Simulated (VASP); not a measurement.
Crystal: Zn2SeS.

```
Zn S Se
1.0
     2.67813   -2.67813    0.00000
     0.00000    0.00000    5.35627
    -5.59873   -5.59873    0.00000
Zn S Se
4 2 2
Direct
  0.99359 0.99025 0.02131
  0.02448 0.99137 0.52335
  0.50494 0.47996 0.76033
  0.49854 0.48206 0.26437
  0.02169 0.25930 0.76441
  0.49047 0.75682 0.51707
  0.02639 0.23858 0.25626
  0.50231 0.75165 0.99684
```

Base run:

- Program: VASP 6.6.1
- Functional: PBEsol
- Potentials or basis: VASP PAW PBE potentials, release 64 (Zn, S, Se)
- Cutoff: 400 eV
- k mesh: 4 × 3 × 2
- Occupations: methfessel-paxton, width 0.05 eV
- Spin: no spin polarisation

Its results: pressure 4.6 GPa; largest force 2.118 eV/Å.

The run is repeated on the same cell with these changes: k mesh from 4 × 3 × 2 to 1 × 1 × 1; occupations from methfessel-paxton, width 0.05 eV to fermi-dirac, width 0.05 eV. What comes out?

Pressure 15.5 GPa; largest force 2.512 eV/Å.

Caveats: some runs use coarse meshes; the PAW data sets were made with another functional, which shifts forces and pressure a little; the cell stands under pressure (at least some runs).

Timing: of two timed runs behind this (PBEsol single point; inputs of 8 atoms), the shorter took 19 s of wall time and the longer 91 s, on one MPI rank of Intel Xeon 8481C. Launch command of the longer: `mpirun -np 1 vasp_std > vasp.out`. The hosts were shared with other jobs, which can slow a run.
